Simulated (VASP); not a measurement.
Set up this calculation in VASP 6.6.1, as the native input.

* Task: single point
* Functional: PBEsol
* Potentials or basis: VASP PAW PBE potentials, release 64 (Yb)
* Cutoff: 520 eV
* k mesh: 7 × 7 × 7
* Occupations: fermi-dirac, width 0.05 eV
* Spin: collinear spin, ferromagnetic start
* Starting moments: [0.5] μB
* Fixed moment: 0.5 μB
* Dipole correction: no
* Further INCAR settings: ALGO = Normal; EDIFF = 1e-07; NBANDS = 22

The structure of Yb lies in POSCAR:

```
Yb
1.0
    0.0000000000      2.7431000000      2.7431000000
    2.7431000000      0.0000000000      2.7431000000
    2.7431000000      2.7431000000      0.0000000000
Yb
1
Direct
    0.0000000000      0.0000000000      0.0000000000
```

One way to write it, as run:

INCAR

```
PREC     = Accurate       # precision mode
ENCUT    = 520            # plane-wave cutoff, eV
EDIFF    = 1E-7           # SCF threshold, eV
ISMEAR   = -1             # smearing method
SIGMA    = 0.05           # smearing width, eV
LREAL    = False          # projectors in reciprocal space
LASPH    = True           # aspherical terms in the spheres
NELM     = 150            # most SCF steps
ALGO     = Normal         # electronic algorithm
ISIF     = 2              # what is computed and relaxed
LWAVE    = False          # write WAVECAR
LCHARG   = False          # write CHGCAR
ISPIN    = 2              # spin polarisation
MAGMOM   = 0.5            # initial moments
LORBIT   = 11             # projections on sites
NUPDOWN  = 0.5            # fixed moment
LMAXMIX  = 6              # l up to which the mixer works
GGA      = PS             # functional
NBANDS   = 22             # bands
```

KPOINTS

```
regular mesh
0
Gamma
  7 7 7
```

Potentials or basis: VASP PAW PBE potentials, release 64 (Yb).

Command:

```sh
$ cat potpaw_PBE.64/Yb/POTCAR > POTCAR
$ mpirun -np 1 vasp_std > vasp.out
```

Results of the run:

| Quantity | Value |
| --- | --- |
| Pressure | -3.7 GPa |
| Net moment | 0.50 μB per cell |
| Site moments | Yb +0.24 μB |
| Valence electrons inside the program's atomic spheres | Yb 22.02 |

Caveat: the cell stands under tension; the PAW data sets were made with another functional, which shifts forces and pressure a little; the total moment is fixed, so each spin has its own Fermi level and the state may be an excited one.

Wall time 5 min on 1 thread of Oxide Virtual Turin-like Processor, on a shared host, peak memory 0.18 GiB.
